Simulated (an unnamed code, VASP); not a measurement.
# One calculation of C3N4, two programs

File INCAR:

```
SYSTEM = C3N4
PREC     = Accurate       ! precision mode
ENCUT    = 600            ! plane-wave cutoff, eV
EDIFF    = 1E-6           ! SCF threshold, eV
ISMEAR   = 0              ! smearing method
SIGMA    = 0.01           ! smearing width, eV
LREAL    = .FALSE.        ! projectors in reciprocal space
LASPH    = .TRUE.         ! aspherical terms in the spheres
NELM     = 120            ! most SCF steps
ALGO     = Normal         ! electronic algorithm
ISIF     = 2              ! what is computed and relaxed
LWAVE    = .FALSE.        ! write WAVECAR
LCHARG   = .FALSE.        ! write CHGCAR
GGA      = PS             ! functional
NBANDS   = 45             ! bands
GGA_COMPAT= .FALSE.
```

Contents of KPOINTS:

```
Automatic mesh
0
G
  6 6 6
  0 0 0
```

The input POSCAR:

```
C3N4
1.0
    7.1416497200      0.0000000000      0.0000000000
   -3.5708248600      6.1848500800      0.0000000000
    0.0000000000      0.0000000000      3.6194170000
C N
6 8
Direct
    0.7861746700      0.2138253300      0.0000000000
    0.4276506700      0.2138253300      0.0000000000
    0.7861746700      0.5723493300      0.0000000000
    0.7740506700      0.8870253300      0.0000000000
    0.1129746700      0.2259493300      0.0000000000
    0.1129746700      0.8870253300      0.0000000000
    0.6666666700      0.3333333300      0.0000000000
    0.6701426700      0.9980643300      0.0000000000
    0.3279216700      0.3298573300      0.0000000000
    0.0019356700      0.6720783300      0.0000000000
    0.6701426700      0.6720783300      0.0000000000
    0.0019356700      0.3298573300      0.0000000000
    0.3279216700      0.9980643300      0.0000000000
    0.0000000000      0.0000000000      0.0000000000
```

Input for the unnamed code:

```yaml
crystal:
  lattice:
    - [7.14164972, 0.0, 0.0]
    - [-3.57082486, 6.18485008, 0.0]
    - [0.0, 0.0, 3.619417]
  atoms:
    - { symbol: C, position: [0.78617467, 0.21382533, 0.0] }
    - { symbol: C, position: [0.42765067, 0.21382533, 0.0] }
    - { symbol: C, position: [0.78617467, 0.57234933, 0.0] }
    - { symbol: C, position: [0.77405067, 0.8870253300000001, 0.0] }
    - { symbol: C, position: [0.11297467, 0.22594933, 0.0] }
    - { symbol: C, position: [0.11297467000000005, 0.8870253300000001, 0.0] }
    - { symbol: "N", position: [0.66666667, 0.33333333, 0.0] }
    - { symbol: "N", position: [0.67014267, 0.99806433, 0.0] }
    - { symbol: "N", position: [0.32792167, 0.32985733, 0.0] }
    - { symbol: "N", position: [0.0019356699999999566, 0.6720783299999998, 0.0] }
    - { symbol: "N", position: [0.67014267, 0.6720783299999998, 0.0] }
    - { symbol: "N", position: [0.0019356700000000171, 0.32985733, 0.0] }
    - { symbol: "N", position: [0.32792167, 0.99806433, 0.0] }
    - { symbol: "N", position: [0.0, 0.0, 0.0] }
basis:
  ecutwfc: 510.0
kpoints:
  mp_grid:
    grid: [6, 6, 6]
  band_path:
    path:
      - [0.0, 0.0, 0.0]
      - [0.5, 0.0, 0.0]
      - [0.33333, 0.33333, 0.0]
      - [0.0, 0.0, 0.0]
      - [0.0, 0.0, 0.5]
      - [0.5, 0.0, 0.5]
      - [0.33333, 0.33333, 0.5]
    npoints: 4
hamiltonian:
  xc: pbesol
scf:
  n_extra_bands: 6
  occupations:
    method: fixed
output:
  eigenvalues: true
```

Alike in both runs: task single point; functional PBEsol; k mesh 6 × 6 × 6; no spin polarisation.

```csv
,VASP,unnamed code
version,VASP 6.6.1,unnamed code
potentials or method,"VASP PAW PBE potentials, release 64 (C, N), cutoff 600 eV","plane waves, PAW"
occupations,"gaussian, width 0.01 eV",fixed
valence electrons in the cell,64,64
```

|  | VASP | unnamed code | unnamed code less VASP |
| --- | --- | --- | --- |
| gap on the k mesh at the Fermi level (eV) | 0.74 | 0.78 | +0.041 |

VASP's potentials were made for PBE, not for PBEsol.
